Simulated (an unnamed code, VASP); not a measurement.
# Two plane-wave programs on ZnBr3

File INCAR:

```
PREC = Accurate
ENCUT = 600
EDIFF = 1E-6
ISMEAR = 0
SIGMA = 0.1
LREAL = F
LASPH = T
NELM = 60
ALGO = Normal
ISIF = 3
LWAVE = F
LCHARG = F
GGA = PE
IBRION = 2
NSW = 100
EDIFFG = -0.01
```

Contents of KPOINTS:

```
Automatic mesh
0
Gamma
  10 10 10
```

The input POSCAR:

```
ZnBr3
1.0
    4.6523322171      0.0000000000      0.0000000000
    0.0000000000      4.6523322171      0.0000000000
    0.0000000000      0.0000000000      4.6523322171
Zn Br
1 3
Direct
    0.0000000000      0.0000000000      0.0000000000
    0.0000000000      0.5000000000      0.5000000000
    0.5000000000      0.0000000000      0.5000000000
    0.5000000000      0.5000000000      0.0000000000
```

Input for the unnamed code:

```yaml
crystal:
  lattice:
    - [4.6523322171, 0.0, 0.0]
    - [0.0, 4.6523322171, 0.0]
    - [0.0, 0.0, 4.6523322171]
  atoms:
    - { symbol: Zn, position: [0.0, 0.0, 0.0] }
    - { symbol: Br, position: [0.0, 0.5, 0.5] }
    - { symbol: Br, position: [0.5, 0.0, 0.5] }
    - { symbol: Br, position: [0.5, 0.5, 0.0] }
basis:
  ecutwfc: 420
kpoints:
  mp_grid: { grid: [10, 10, 10] }
hamiltonian:
  xc: pbe
scf:
  occupations: { method: gaussian, width: 0.1 }
output:
  forces: true
  stress: true
  eigenvalues: true
relax:
  adjacent_minimum: "off"
  f_tol: 0.01
  max_steps: 80
  cell: { stress_tol: 0.05 }
```

Alike in both runs: task relaxation of cell and atoms; functional PBE; k mesh 10 × 10 × 10; occupations gaussian, width 0.1 eV; no spin polarisation.

|  | VASP | unnamed code |
| --- | --- | --- |
| version | VASP 6.6.1 | unnamed code |
| potentials or method | VASP PAW PBE potentials, release 64 (Zn, Br) | scalar-relativistic, plane waves, PAW |
| plane-wave cutoff (eV) | 600 | 420 |
| valence electrons in the cell | 33 | 33 |

```csv
,VASP,unnamed code,unnamed code less VASP
"gap on the k mesh at the Fermi level, each at its own relaxed structure (eV)",none,none,-
relaxed volume (Å³/atom),25.73,25.76,+0.025
relaxed length of the cell vector where the two differ most in proportion (Å),4.686,4.688,+0.0015
```

A gap of «none» marks a metal or a gap that the smearing closes.

Cost of the runs:

|  | unnamed code | VASP |
| --- | --- | --- |
| wall time | 14 s | not given |
| run on | 1 thread | 1 core |
| processor | Intel Xeon 6975P-C (Granite Rapids) | AMD EPYC 7R43 (Zen 3) |
| launch command | `dft run input.yaml --threads 1 --pin off --max-ram 2560MiB --backend cpu --events-out ev --progress --plain --runs-dir out` | `mpirun -np 1 vasp_std > vasp.out` |

Each run was timed once on a shared host, so it is rough. The unnamed code's time covers its whole relaxation, of 4 steps. The unnamed code was a development build. These times show the scale of the cost.
